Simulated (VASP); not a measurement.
Write the native input for VASP 6.6.1 that does the following.

```
Task                   : single point
Functional             : LDA
Potentials or basis    : VASP PAW LDA potentials, release 64 (K_sv, Ti_sv, F_h)
Cutoff                 : 1350 eV
k mesh                 : 6 × 6 × 6
Occupations            : gaussian, width 0.02 eV
Spin                   : no spin polarisation
Dipole correction      : no
Further INCAR settings : ALGO = Normal; EDIFF = 1e-06; NBANDS = 46
```

The structure of K2TiF6 lies in POSCAR:

```
K2TiF6
1.0
    5.4907892720      0.0000000000      0.0000000000
   -2.7453946360      4.7551629963      0.0000000000
    0.0000000000      0.0000000000      4.3932551984
K Ti F
2 1 6
Direct
    0.3333333333      0.6666666667      0.7078283170
    0.6666666667      0.3333333333      0.2921716830
    0.0000000000      0.0000000000      0.0000000000
    0.1620193526      0.8379806474      0.2336963775
    0.1620193526      0.3240387052      0.2336963775
    0.6759612948      0.8379806474      0.2336963775
    0.8379806474      0.1620193526      0.7663036225
    0.3240387052      0.1620193526      0.7663036225
    0.8379806474      0.6759612948      0.7663036225
```

One way to write it, as run:

INCAR

```
PREC = Accurate
ENCUT = 1350
EDIFF = 1E-6
ISMEAR = 0
SIGMA = 0.02
LREAL = F
LASPH = T
NELM = 120
ALGO = Normal
ISIF = 2
LWAVE = F
LCHARG = F
GGA = CA
NBANDS = 46
GGA_COMPAT = F
```

KPOINTS

```
Automatic mesh
0
Gamma
  6 6 6
```

Potentials or basis: VASP PAW LDA potentials, release 64 (K_sv, Ti_sv, F_h).

Launch:

```console
$ cat potpaw_LDA.64/K_sv/POTCAR potpaw_LDA.64/Ti_sv/POTCAR potpaw_LDA.64/F_h/POTCAR > POTCAR
$ mpirun -np 1 vasp_std > vasp.out
```

Results of the run:

```yaml
Pressure: 1.8 GPa
Largest_force: 0.111 eV/Å
Band_gap_on_the_k_mesh: 5.03 eV
```

Wall time 18 min on 1 thread of Intel(R) Xeon(R) Platinum 8488C (Sapphire Rapids), with other jobs on the host, peak memory 0.86 GiB.
